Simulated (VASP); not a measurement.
Here is a VASP 6.6.1 calculation.

File INCAR:

```
SYSTEM = Rb
PREC = Accurate ; ENCUT = 600
EDIFF = 1E-6 ; ISMEAR = -1
SIGMA = 0.1 ; LREAL = .False.
LASPH = .True. ; NELM = 100
ALGO = Normal ; ISIF = 3
LWAVE = .False. ; LCHARG = .False.
GGA = B5 ; ALDAX = 1.0
AGGAX = 1.0 ; AGGAC = 1.0
ALDAC = 0.0 ; IBRION = 2
NSW = 80 ; EDIFFG = -0.01
```

KPOINTS

```
Automatic mesh
0
Gamma
  5 5 7
  0 0 0
```

Contents of POSCAR:

```
Rb
1.0
    7.8956864786      0.0000000000      0.0000000000
   -3.9478432393      6.8378650708      0.0000000000
    0.0000000000      0.0000000000      4.8400558114
Rb
3
Direct
    0.0000000000      0.0000000000      0.0000000000
    0.3333333333      0.6666666667      0.5000000000
    0.6666666667      0.3333333333      0.5000000000
```

Potentials or basis: VASP PAW PBE potentials, release 64 (Rb_sv).

Run with:

```bash
$ cat potpaw_PBE.64/Rb_sv/POTCAR > POTCAR
$ mpirun -np 1 vasp_std > vasp.out
```

(1) Predict the band gap on the k mesh.

(2) Estimate the relaxed volume.

(3) Predict the relaxed cell.

(4) Predict the space group after relaxing (to 0.1 Å).

## Answers

(1) zero (an odd number of electrons rules out a gap without spin polarisation).

(2) 96.62 Å³/atom.

(3) a = 8.219 Å, b = 8.219 Å, c = 4.955 Å, α = 90.00°, β = 90.00°, γ = 120.00°.

(4) P6/mmm (No. 191).

Caveat: the PAW data sets were made with another functional, which shifts forces and pressure a little.

The BLYP cell relaxation behind this (3 atoms in its input) took 8.6 min of wall time on one MPI rank of AMD EPYC 9R45 (Zen 5). The host was shared with other jobs.
